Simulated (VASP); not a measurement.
# Al (Fm-3m) in VASP: single point with r2SCAN+rVV10

Aim: the single point of Al with r2SCAN+rVV10.

All numbers are computed with VASP 6.6.1; they aren't measurements. Logs are shortened: lines on timing, memory, paths and dates and some standing lists are left out, and cuts for length are marked.

## 1. The cell of the first run

The structure is cubic, space group Fm-3m (No. 225). Conventional cell: a = 3.986 Å, b = 3.986 Å, c = 3.986 Å, α = 90.00°, β = 90.00°, γ = 90.00°. Within 3.7 Å of Al (site symmetry m-3m) lie 12 Al at 2.82 Å.

## 2. Single point, r2SCAN+rVV10

Input file POSCAR:

```
Al
1.0
    0.0000000000      1.9930568702      1.9930568702
    1.9930568702      0.0000000000      1.9930568702
    1.9930568702      1.9930568702      0.0000000000
Al
1
Direct
    0.0000000000      0.0000000000      0.0000000000
```

Input file INCAR.step1:

```
SYSTEM = Al
PREC = Accurate
ENCUT = 550
ISMEAR = 0
SIGMA = 0.1
LREAL = .FALSE.
LASPH = .TRUE.
NELM = 120
NBANDS = 8
GGA = PE
ALGO = Normal
EDIFF = 1E-5
LWAVE = .TRUE.
LCHARG = .FALSE.
GGA_COMPAT = .FALSE.
```

Input file INCAR.step2:

```
SYSTEM = Al
PREC = Accurate
ENCUT = 550
EDIFF = 1E-6
ISMEAR = 0
SIGMA = 0.1
LREAL = .FALSE.
LASPH = .TRUE.
NELM = 120
ALGO = Normal
ISIF = 2
LWAVE = .FALSE.
LCHARG = .TRUE.
METAGGA = R2SCAN
LMIXTAU = .TRUE.
LUSE_VDW = .TRUE.
IVDW_NL = 2
BPARAM = 11.95
CPARAM = 0.0093
LELF = .TRUE.
LVHAR = .TRUE.
NBANDS = 8
ISTART = 1
GGA_COMPAT = .FALSE.
```

Input file KPOINTS:

```
regular mesh
0
G
  18 18 18
  0 0 0
```

Potentials or basis: VASP PAW PBE potentials, release 64 (Al).

Launch:

```console
$ cat potpaw_PBE.64/Al/POTCAR > POTCAR
$ cp INCAR.step1 INCAR
$ mpirun -np 1 vasp_std > vasp.out
$ cp INCAR.step2 INCAR
$ mpirun -np 1 vasp_std > vasp.out
```

OUTCAR:

```text
SYSTEM = Al
   PREC = Accurate
   ENCUT = 550
   EDIFF = 1E-6
   ISMEAR = 0
   LREAL = .FALSE.
   LASPH = .TRUE.
   NELM = 120
   ISIF = 2
   METAGGA = R2SCAN
   IVDW_NL = 2
   BPARAM = 11.95
   ISTART = 1

 ion  position               nearest neighbor table
   1  0.000  0.000  0.000-

  LATTYP: Found a face centered cubic cell.
 ALAT       =     3.9861137404

  Lattice vectors:

 A1 = (   0.0000000000,   1.9930568702,   1.9930568702)
 A2 = (   1.9930568702,   0.0000000000,   1.9930568702)
 A3 = (   1.9930568702,   1.9930568702,   0.0000000000)

Analysis of symmetry for initial positions (statically):
=====================================================================
 Subroutine PRICEL returns:
 Original cell was already a primitive cell.

 Routine SETGRP: Setting up the symmetry group for a
 face centered cubic supercell.

 Subroutine GETGRP returns: Found 48 space group operations
 (whereof 48 operations were pure point group operations)
 out of a pool of 48 trial point group operations.

The static configuration has the point symmetry O_h .

Analysis of symmetry for dynamics (positions and initial velocities):
=====================================================================
 Subroutine PRICEL returns:
 Original cell was already a primitive cell.

 Routine SETGRP: Setting up the symmetry group for a
 face centered cubic supercell.

 Subroutine GETGRP returns: Found 48 space group operations
 (whereof 48 operations were pure point group operations)
 out of a pool of 48 trial point group operations.

The dynamic configuration has the point symmetry O_h .

 Subroutine INISYM returns: Found 48 space group operations
 (whereof 48 operations are pure point group operations),
 and found     1 'primitive' translations

----------------------------------------------------------------------------------------

                                     Primitive cell

  volume of cell :      15.8339

  direct lattice vectors                    reciprocal lattice vectors
     0.000000000  1.993056870  1.993056870    -0.250870915  0.250870915  0.250870915
     1.993056870  0.000000000  1.993056870     0.250870915 -0.250870915  0.250870915
     1.993056870  1.993056870  0.000000000     0.250870915  0.250870915 -0.250870915

  length of vectors
     2.818608056  2.818608056  2.818608056     0.434521170  0.434521170  0.434521170

[... 79 lines left out ...]
   LREAL  =      F    real-space projection
   EDIFFG = 0.1E-04   stopping-criterion for IOM
   NSW    =      0    number of steps for IOM
   IBRION =     -1    ionic relax: 0-MD 1-quasi-New 2-CG
   NFREE  =      0    steps in history (QN), initial steepest desc. (CG)
   ISIF   =      2    stress and relaxation
   ISYM   =      2    0-nonsym 1-usesym 2-fastsym
   POTIM  = 0.5000    time-step for ionic-motion
   TEBEG  =    0.0;   TEEND  =   0.0 temperature during run
   PSTRESS=    0.0 pullay stress
   NELECT =       3.0000    total number of electrons
   NUPDOWN=      -1.0000    fix difference up-down
   EMIN   =  10.00;   EMAX   =-10.00  energy-range for DOS
   EFERMI =   0.00;   METHOD = LEGACY
   ISMEAR =     0;   SIGMA  =   0.10  broadening in eV -4-tet -1-fermi 0-gaus
   EFERMI_NEDOS =   21; number of points for ismear=-14 and -15
   IALGO  =     38    algorithm
   IMIX   =      4    mixing-type and parameters
     AMIX     =   0.40;   BMIX     =  1.00
     AMIX_MAG =   1.60;   BMIX_MAG =  1.00
  volume/ion in A,a.u.               =      15.83       106.85
  Fermi-wavevector in a.u.,A,eV,Ry     =   0.940269  1.776851 12.028996  0.884106
  Thomas-Fermi vector in A             =   2.067664
   LORBIT       =      0    0 simple, 1 ext, 2 COOP (PROOUT), +10 PAW based schemes
   METAGGA = R2SCAN    functional components
   LHFCALC =     F    Hartree Fock is set to
   AEXX    =    0.0000 exact exchange contribution
   IVDW_NL    =     2    kernel type
   BPARAM     =11.9500
   IVDW    =     0    specifies the selected vdW correction
   LEPSILON=     F    determine dielectric tensor
   LRPA    =     F    only Hartree local field effects (RPA)
 non-spin polarized calculation
 Gauss-broadening in eV      SIGMA  =   0.10
  energy-cutoff  :      550.00
  volume of cell :       15.83
 maximum number of plane-waves:       483
 NGX is ok and might be reduce to    24

 number of electron       3.0000000 magnetization

 Free energy of the ion-electron system (eV)
  ---------------------------------------------------
  ext. energy  EPLUGINS =         0.00000000
  ---------------------------------------------------
  free energy    TOTEN  =        -6.67110907 eV

  energy without entropy =       -6.66859269  energy(sigma->0) =       -6.66985088

 E-fermi :   8.4477     XC(G=0): -11.0667

 val. band max:        8.4404152901   @ k =  -0.3333   0.4444   0.1111
 cond. band min:       8.4890963619   @ k =  -0.3333   0.3889   0.0556
 fundamental gap:      0.0486810717
 Fermi energy:         8.4476579533

 k-point     1 :       0.0000    0.0000    0.0000
  band No.  band energies     occupation
      1      -3.6894      2.00000
      2      22.0021      0.00000
      3      22.0021      0.00000
      4      22.0021      0.00000
      5      24.2395      0.00000
      6      24.2395      0.00000
      7      24.2395      0.00000
      8      26.1106      0.00000
[... 243 lines left out ...]
 k-point    24 :      -0.2222    0.0556    0.0000
  band No.  band energies     occupation
      1      -1.8990      2.00000
      2      12.6224      0.00000
      3      18.6150      0.00000
      4      21.6962      0.00000
      5      23.6394      0.00000
      6      24.7738      0.00000
      7      25.3019      0.00000
      8      27.6524      0.00000

 [... further k-points ...]

------------------------ aborting loop because EDIFF is reached ----------------------------------------

  FORCE on cell =-STRESS in cart. coord.  units (eV):
  Direction    XX          YY          ZZ          XY          YZ          ZX
  --------------------------------------------------------------------------------------
  -------------------------------------------------------------------------------------
  Total       -0.0190269     -0.0190269     -0.0190269      0.0000000     -0.0000000      0.0000000
  in kB       -1.9252639     -1.9252639     -1.9252639      0.0000000     -0.0000000      0.0000000
  external PRESSURE =      -1.9252639 kB  Pullay stress =       0.0000000 kB

 VOLUME and BASIS-vectors are now :
 -----------------------------------------------------------------------------
  energy-cutoff  :      550.00
  volume of cell :       15.83
      direct lattice vectors                 reciprocal lattice vectors
     0.000000000  1.993056870  1.993056870    -0.250870915  0.250870915  0.250870915
     1.993056870  0.000000000  1.993056870     0.250870915 -0.250870915  0.250870915
     1.993056870  1.993056870  0.000000000     0.250870915  0.250870915 -0.250870915

 POSITION                                       TOTAL-FORCE (eV/Angst)
 -----------------------------------------------------------------------------------
      0.00000      0.00000      0.00000        -0.000000     -0.000000      0.000000
 -----------------------------------------------------------------------------------
    total drift:                                0.000000      0.000000     -0.000000

  FREE ENERGIE OF THE ION-ELECTRON SYSTEM (eV)
  ---------------------------------------------------
  free  energy   TOTEN  =        -6.6711090702 eV

  energy  without entropy=       -6.6685926947  energy(sigma->0) =       -6.66985088
```

It took 58 s on 1 thread of Intel Xeon 8259CL, shared host; peak memory 0.22 GiB.

What came out:

- Free energy: -6.6711 eV
- Pressure: -0.2 GPa
- Band gap on the k mesh: zero (an odd number of electrons rules out a gap without spin polarisation)

Caveat: the PAW data sets were made with another functional, which shifts forces and pressure a little.

The gap in the log of VASP goes by the Fermi energy; the results here count the filled bands.